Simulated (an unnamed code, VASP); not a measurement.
Na3HSe in VASP and in the unnamed code

```
Na H Se
1.0
     4.55029    0.00000    0.00000
     0.00000    4.55029    0.00000
     0.00000    0.00000    4.55029
Na H Se
3 1 1
Cartesian
  0.0000 2.2751 2.2751
  2.2751 0.0000 2.2751
  2.2751 2.2751 0.0000
  2.2751 2.2751 2.2751
  0.0000 0.0000 0.0000
```

Alike in both runs: functional PBE; k mesh 6 × 6 × 6; occupations gaussian, width 0.02 eV; no spin polarisation.

The unnamed code relaxed the structure, and its values are those at the end. VASP's run is a single point on that final structure, the one shown.

|  | VASP | unnamed code |
| --- | --- | --- |
| version | VASP 6.6.1 | unnamed code |
| potentials or method | VASP PAW PBE potentials, release 64 (Na_pv, H, Se) | scalar-relativistic, plane waves, PAW |
| plane-wave cutoff (eV) | 520 | 420 |
| valence electrons in the cell | 28 | 44 |

```tsv
	VASP	unnamed code	unnamed code less VASP
gap on the k mesh at the Fermi level (eV)	2.78	2.78	-0.001
least direct gap on the mesh (eV)	2.92	2.92	-0.001
pressure (GPa)	0.0	0.0	-0.02
```

VASP's potentials hold 28 valence electrons a cell and the unnamed code's 44, so a difference there can come from the potentials and not from the codes.

How long it took:

- unnamed code: 4.2 s of wall time on 2 threads of an Arm Neoverse V2, started by `dft run input.yaml --threads 2 --pin off --max-ram 5120MiB --backend cpu --events-out ev --progress --plain --runs-dir out`.

Each run was timed once on a shared host, so it is rough. The unnamed code's time covers its whole relaxation, of 3 steps. The unnamed code was a development build. These times show the scale of the cost.
